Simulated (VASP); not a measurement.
# AlNi (R-3m) in VASP: single point with PBE

Aim: the single point of AlNi with PBE.

All numbers are computed with VASP 6.6.1; they aren't measurements. Logs are shortened: lines on timing, memory, paths and dates and some standing lists are left out, and cuts for length are marked.

## 1. The cell of the first run

Symmetry: R-3m, No. 166, trigonal system. Conventional cell: a = 4.115 Å, b = 4.115 Å, c = 4.890 Å, α = 90.00°, β = 90.00°, γ = 120.00°. Al (site symmetry -3m) has 8 Ni at 2.45 to 2.51 Å and 6 Al at 2.88 Å within 3.2 Å. Within 3.2 Å of Ni (site symmetry -3m) lie 8 Al at 2.45 to 2.51 Å and 6 Ni at 2.88 Å.

## 2. Single point, PBE, collinear spin, ferromagnetic start (equal xy, yz and zx shear strains of -2 %)

Contents of INCAR:

```
PREC = Accurate ; ENCUT = 520
EDIFF = 1E-6 ; ISMEAR = -1
SIGMA = 0.05 ; LREAL = False
LASPH = True ; NELM = 150
ALGO = Normal ; ISIF = 2
LWAVE = False ; LCHARG = True
ISPIN = 2 ; MAGMOM = 0 1.5
LORBIT = 11 ; LMAXMIX = 4
GGA = PE ; LELF = True
LVHAR = True ; NBANDS = 18
```

Contents of KPOINTS:

```
Automatic mesh
0
Gamma
  13 13 13
```

Contents of POSCAR:

```
AlNi
1.0
    2.8810000000     -0.0288100000     -0.0288100000
   -0.0288100000      2.8810000000     -0.0288100000
   -0.0288100000     -0.0288100000      2.8810000000
Al Ni
1 1
Direct
    0.0000000000      0.0000000000      0.0000000000
    0.5000000000      0.5000000000      0.5000000000
```

Potentials or basis: VASP PAW PBE potentials, release 64 (Al, Ni).

Run with:

```
$ cat potpaw_PBE.64/Al/POTCAR potpaw_PBE.64/Ni/POTCAR > POTCAR
$ mpirun -np 1 vasp_std > vasp.out
```

OUTCAR:

```text
PREC = Accurate
   ENCUT = 520
   EDIFF = 1E-6
   ISMEAR = -1
   LREAL = False
   LASPH = True
   NELM = 150
   ISIF = 2
   ISPIN = 2
   LORBIT = 11
   GGA = PE

 ion  position               nearest neighbor table
   1  0.000  0.000  0.000-   2 2.45   2 2.45   2 2.51   2 2.51   2 2.51   2 2.51   2 2.51   2 2.51

   2  0.500  0.500  0.500-   1 2.45   1 2.45   1 2.51   1 2.51   1 2.51   1 2.51   1 2.51   1 2.51

  LATTYP: Found a trigonal (rhomboedric) cell.
 ALAT       =     2.8812880856
 COS(alpha) =    -0.0198960208

  Lattice vectors:

 A1 = (   2.8810000000,  -0.0288100000,  -0.0288100000)
 A2 = (  -0.0288100000,   2.8810000000,  -0.0288100000)
 A3 = (  -0.0288100000,  -0.0288100000,   2.8810000000)

Analysis of symmetry for initial positions (statically):
=====================================================================
 Subroutine PRICEL returns:
 Original cell was already a primitive cell.

 Routine SETGRP: Setting up the symmetry group for a
 trigonal (rhombohedral) supercell.

 Subroutine GETGRP returns: Found 12 space group operations
 (whereof 12 operations were pure point group operations)
 out of a pool of 12 trial point group operations.

The static configuration has the point symmetry D_3d.

Analysis of symmetry for dynamics (positions and initial velocities):
=====================================================================
 Subroutine PRICEL returns:
 Original cell was already a primitive cell.

 Routine SETGRP: Setting up the symmetry group for a
 trigonal (rhombohedral) supercell.

 Subroutine GETGRP returns: Found 12 space group operations
 (whereof 12 operations were pure point group operations)
 out of a pool of 12 trial point group operations.

The dynamic configuration has the point symmetry D_3d.

Analysis of structural, dynamic, and magnetic symmetry:
=====================================================================
 Subroutine PRICEL returns:
 Original cell was already a primitive cell.

 Routine SETGRP: Setting up the symmetry group for a
 trigonal (rhombohedral) supercell.

 Subroutine GETGRP returns: Found 12 space group operations
 (whereof 12 operations were pure point group operations)
 out of a pool of 12 trial point group operations.

The overall configuration has the point symmetry D_3d.

 Subroutine INISYM returns: Found 12 space group operations
 (whereof 12 operations are pure point group operations),
 and found     1 'primitive' translations

----------------------------------------------------------------------------------------
[... 116 lines left out ...]
  Thomas-Fermi vector in A             =   2.464897
   LORBIT       =     11    0 simple, 1 ext, 2 COOP (PROOUT), +10 PAW based schemes
   GGA     = PE    functional components
   LHFCALC =     F    Hartree Fock is set to
   AEXX    =    0.0000 exact exchange contribution
   IVDW    =     0    specifies the selected vdW correction
   LEPSILON=     F    determine dielectric tensor
   LRPA    =     F    only Hartree local field effects (RPA)
 spin polarized calculation
  energy-cutoff  :      520.00
  volume of cell :       23.91
 maximum number of plane-waves:       663
 NGX is ok and might be reduce to    24

 number of electron      13.0000011 magnetization      -0.0005363

 number of electron      13.0000011 magnetization       0.0004840

 Free energy of the ion-electron system (eV)
  ---------------------------------------------------
  ext. energy  EPLUGINS =         0.00000000
  ---------------------------------------------------
  free energy    TOTEN  =       -10.53160475 eV

  energy without entropy =      -10.52660671  energy(sigma->0) =      -10.52910573

 E-fermi :  10.0211     XC(G=0): -12.0491

 val. band max:       10.0146864983   @ k =   0.3846   0.3077   0.1538
 cond. band min:      10.0232665289   @ k =   0.4615   0.4615   0.3077
 fundamental gap:      0.0085800306
 Fermi energy:        10.0210860397

 spin component 1

 k-point     1 :       0.0000    0.0000    0.0000
  band No.  band energies     occupation
      1      -1.1098      1.00000
      2       6.8040      1.00000
      3       6.8040      1.00000
      4       8.4334      1.00000
      5       8.5117      1.00000
      6       8.5117      1.00000
[... 493 lines left out ...]
     17      32.9731      0.00000
     18      35.1449      0.00000

 [... further k-points ...]

 spin component 2

 k-point     1 :       0.0000    0.0000    0.0000
  band No.  band energies     occupation
      1      -1.1099      1.00000
      2       6.8041      1.00000
      3       6.8041      1.00000
      4       8.4337      1.00000
      5       8.5120      1.00000
      6       8.5120      1.00000
[... 493 lines left out ...]
     17      32.9731      0.00000
     18      35.1449      0.00000

 [... further k-points ...]

------------------------ aborting loop because EDIFF is reached ----------------------------------------

  FORCE on cell =-STRESS in cart. coord.  units (eV):
  Direction    XX          YY          ZZ          XY          YZ          ZX
  --------------------------------------------------------------------------------------
  -------------------------------------------------------------------------------------
  Total        0.3284553      0.3284553      0.3284553      0.3940304      0.3940304      0.3940304
  in kB       22.0134586     22.0134586     22.0134586     26.4083786     26.4083786     26.4083786
  external PRESSURE =      22.0134586 kB  Pullay stress =       0.0000000 kB

 VOLUME and BASIS-vectors are now :
 -----------------------------------------------------------------------------
  energy-cutoff  :      520.00
  volume of cell :       23.91
      direct lattice vectors                 reciprocal lattice vectors
     2.881000000 -0.028810000 -0.028810000     0.347171837  0.003506786  0.003506786
    -0.028810000  2.881000000 -0.028810000     0.003506786  0.347171837  0.003506786
    -0.028810000 -0.028810000  2.881000000     0.003506786  0.003506786  0.347171837

 POSITION                                       TOTAL-FORCE (eV/Angst)
 -----------------------------------------------------------------------------------
      0.00000      0.00000      0.00000        -0.000000      0.000000      0.000000
      1.41169      1.41169      1.41169         0.000000     -0.000000     -0.000000
 -----------------------------------------------------------------------------------
    total drift:                                0.000000      0.000000     -0.000000

  FREE ENERGIE OF THE ION-ELECTRON SYSTEM (eV)
  ---------------------------------------------------
  free  energy   TOTEN  =       -10.5316047498 eV

  energy  without entropy=      -10.5266067146  energy(sigma->0) =      -10.52910573

 total charge

# of ion       s       p       d       tot
------------------------------------------
    1        0.384   0.414   0.000   0.798
    2        0.475   0.516   8.476   9.467
--------------------------------------------------
tot          0.860   0.930   8.476  10.266

 magnetization (x)

# of ion       s       p       d       tot
------------------------------------------
    1        0.000  -0.000   0.000   0.000
    2       -0.000  -0.000   0.000   0.000
--------------------------------------------------
tot          0.000  -0.000   0.000   0.000
```

OSZICAR:

```text
N       E                     dE             d eps       ncg     rms          rms(c)
DAV:   1     0.464582764568E+02    0.46458E+02   -0.50260E+03 16976   0.758E+02
DAV:   2    -0.917139838992E+01   -0.55630E+02   -0.48853E+02 18000   0.163E+02
DAV:   3    -0.117950050462E+02   -0.26236E+01   -0.25759E+01 19902   0.367E+01
DAV:   4    -0.118281246066E+02   -0.33120E-01   -0.33089E-01 19422   0.364E+00
DAV:   5    -0.118288686112E+02   -0.74400E-03   -0.74395E-03 19528   0.595E-01    0.132E+01
DAV:   6    -0.142442634773E+02   -0.24154E+01   -0.43328E+01 19002   0.779E+01    0.173E+01
DAV:   7    -0.105540163972E+02    0.36902E+01   -0.13181E+01 18916   0.457E+01    0.187E+00
DAV:   8    -0.105443072684E+02    0.97091E-02   -0.37486E-01 21848   0.582E+00    0.109E+00
DAV:   9    -0.105313472186E+02    0.12960E-01   -0.38410E-02 20048   0.180E+00    0.625E-01
DAV:  10    -0.105316851385E+02   -0.33792E-03   -0.16305E-03 22984   0.374E-01    0.194E-01
DAV:  11    -0.105315349688E+02    0.15017E-03   -0.13904E-03 21720   0.312E-01    0.951E-02
DAV:  12    -0.105316096188E+02   -0.74650E-04   -0.21513E-04 20656   0.136E-01    0.398E-02
DAV:  13    -0.105316042441E+02    0.53746E-05   -0.20047E-05 21870   0.475E-02    0.109E-02
DAV:  14    -0.105316047498E+02   -0.50566E-06   -0.21051E-06 10872   0.144E-02
   1 F= -.10531605E+02 E0= -.10529106E+02  d E =-.499804E-02  mag=    -0.0000
```

Wall time 54 s (1 thread of Intel Xeon 6975P-C (Granite Rapids), shared host); peak memory 0.26 GiB.

What came out:

| Property | Result |
| --- | --- |
| Free energy | -10.5316 eV |
| Pressure | 2.2 GPa |
| Net moment | 0.00 μB per cell |
| Valence electrons inside the program's atomic spheres | Al 0.80; Ni 9.47 |

Caveat: the cell differs from its parent crystal (equal xy, yz and zx shear strains of -2 %); the moments typed at the start vanished in this run.
